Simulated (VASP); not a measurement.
Wanted: the native input for a VASP 6.6.1 run.

| Property | Result |
| --- | --- |
| Task | relaxation of cell and atoms |
| Functional | PBEsol |
| Potentials or basis | VASP PAW PBE potentials, release 64 (Ga_d, Co) |
| Cutoff | 600 eV |
| k mesh | 8 × 8 × 8 |
| Occupations | gaussian, width 0.1 eV |
| Spin | no spin polarisation |
| Dipole correction | no |
| Further INCAR settings | ALGO = Normal; EDIFF = 1e-07; IBRION = 2; EDIFFG = -0.05; NSW = 100; ISIF = 3 |

The structure of GaCo lies in POSCAR:

```
GaCo
1.0
   -2.8831000000      0.0000000000      0.0000000000
    0.0000000000     -2.8831000000      0.0000000000
    0.0000000000      0.0000000000      2.8831000000
Ga Co
1 1
Direct
    0.0000000000      0.0000000000      0.0000000000
    0.5000000000      0.5000000000      0.5000000000
```

The input as run:

INCAR

```
SYSTEM = GaCo
PREC = Accurate
ENCUT = 600
EDIFF = 1E-7
ISMEAR = 0
SIGMA = 0.1
LREAL = .False.
LASPH = .True.
NELM = 120
ALGO = Normal
ISIF = 3
LWAVE = .False.
LCHARG = .False.
GGA = PS
IBRION = 2
NSW = 100
EDIFFG = -0.05
GGA_COMPAT = .False.
NELMIN = 4
```

KPOINTS

```
Automatic mesh
0
Gamma
  8 8 8
  0 0 0
```

Potentials or basis: VASP PAW PBE potentials, release 64 (Ga_d, Co).

Launch:

```console
$ cat potpaw_PBE.64/Ga_d/POTCAR potpaw_PBE.64/Co/POTCAR > POTCAR
$ mpirun -np 1 vasp_std > vasp.out
```

It gave:

The relaxed volume is 11.47 Å³/atom, the relaxed cell is a = 2.841 Å, b = 2.841 Å, c = 2.841 Å, α = 90.00°, β = 90.00°, γ = 90.00° and the space group after relaxing (to 0.1 Å) is Pm-3m (No. 221). The energy gained by relaxing is 13.5 meV/atom, the ionic steps are 3 and the pressure after relaxing is -0.1 GPa. The band gap on the k mesh is zero (bands 11 and 12 overlap by 1.61 eV).

Caveat: the PAW data sets were made with another functional, which shifts forces and pressure a little; the run has no spin polarisation.

Run time: 21 s on 1 thread of Intel(R) Xeon(R) Processor (Emerald Rapids), with other jobs on the host, peak memory 0.16 GiB.
